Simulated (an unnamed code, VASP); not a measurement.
# K2HfSe3: VASP beside the unnamed code

```
CELL_PARAMETERS angstrom
5.60989 0.00000 0.00000
0.00000 5.60989 0.00000
0.00000 0.00000 5.57100
ATOMIC_POSITIONS crystal
K 0.50000 0.50000 0.00000
K 0.50000 0.50000 0.50000
Hf 0.00000 0.00000 0.00000
Se 0.50000 0.00000 0.00000
Se 0.00000 0.50000 0.00000
Se 0.00000 0.00000 0.50000
```

Alike in both runs: functional PBE; k mesh 6 × 6 × 6; occupations gaussian, width 0.01 eV; no spin polarisation.

The unnamed code relaxed the structure, and its values are those at the end. VASP's run is a single point on that final structure, the one shown.

|  | VASP | unnamed code |
| --- | --- | --- |
| version | VASP 6.6.1 | unnamed code |
| potentials or method | VASP PAW PBE potentials, release 64 (K_sv, Hf_pv, Se) | scalar-relativistic, plane waves, PAW |
| plane-wave cutoff (eV) | 520 | 420 |
| valence electrons in the cell | 46 | 92 |

```csv
,VASP,unnamed code,unnamed code less VASP
gap on the k mesh at the Fermi level (eV),0.06,0.07,+0.013
least direct gap on the mesh (eV),0.62,0.63,+0.007
pressure (GPa),0.0,0.0,+0.02
```

With one functional, cell and mesh, what is left measures potentials, basis and numerics. VASP's potentials hold 46 valence electrons a cell and the unnamed code's 92, so a difference there can come from the potentials and not from the codes.

Spin-orbit coupling is off throughout.

Time and hardware:

|  | VASP | unnamed code |
| --- | --- | --- |
| wall time | not given | 90 s |
| run on | 1 core | 1 thread |
| processor | Intel Xeon Platinum 8559C (Emerald Rapids) | Arm Neoverse V1 |
| launch command | `mpirun -np 1 vasp_std > vasp.out` | `dft run input.yaml --threads 1 --pin off --max-ram 2560MiB --backend cpu --events-out ev --progress --plain --runs-dir out` |

Each time is that of a single run on a host shared with other jobs, which can slow it. The unnamed code's time covers its whole relaxation, of 3 steps. The unnamed code was a development build. These times show the scale of the cost.
